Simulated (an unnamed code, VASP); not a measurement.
Ag: VASP beside the unnamed code

```
CELL_PARAMETERS angstrom
2.88053 0.00000 0.00000
-1.44026 2.49461 0.00000
0.00000 0.00000 4.71347
ATOMIC_POSITIONS crystal
Ag 0.33333 0.66667 0.25000
Ag 0.66667 0.33333 0.75000
```

Alike in both runs: functional PBE; dispersion D3(BJ); k mesh 18 × 18 × 10; occupations gaussian, width 0.1 eV; no spin polarisation.

The unnamed code relaxed the structure, and its values are those at the end. VASP's run is a single point on that final structure, the one shown.

```csv
,VASP,unnamed code
version,VASP 6.6.1,unnamed code
potentials or method,"VASP PAW PBE potentials, release 64 (Ag)","scalar-relativistic, plane waves, PAW"
plane-wave cutoff (eV),520,420
valence electrons in the cell,22,38
```

```tsv
	VASP	unnamed code	unnamed code less VASP
gap on the k mesh at the Fermi level (eV)	none	none	-
pressure (GPa)	-0.2	0.0	+0.18
```

A gap of «none» marks a metal or a gap that the smearing closes. VASP's potentials hold 22 valence electrons a cell and the unnamed code's 38, so a difference there can come from the potentials and not from the codes.

How long it took:

|  | VASP | unnamed code |
| --- | --- | --- |
| wall time | not given | 11 s |
| run on | 1 core | 4 threads |
| processor | AMD EPYC 7R13 (Zen 3) | Arm Neoverse V2 |
| launch command | `mpirun -np 1 vasp_std > vasp.out` | `dft run input.yaml --threads 4 --pin off --max-ram 10240MiB --backend cpu --events-out ev --progress --plain --runs-dir out` |

Each run was timed once on a shared host, so it is rough. The unnamed code's time covers its whole relaxation, of 6 steps. The unnamed code was a development build. These times show the scale of the cost.
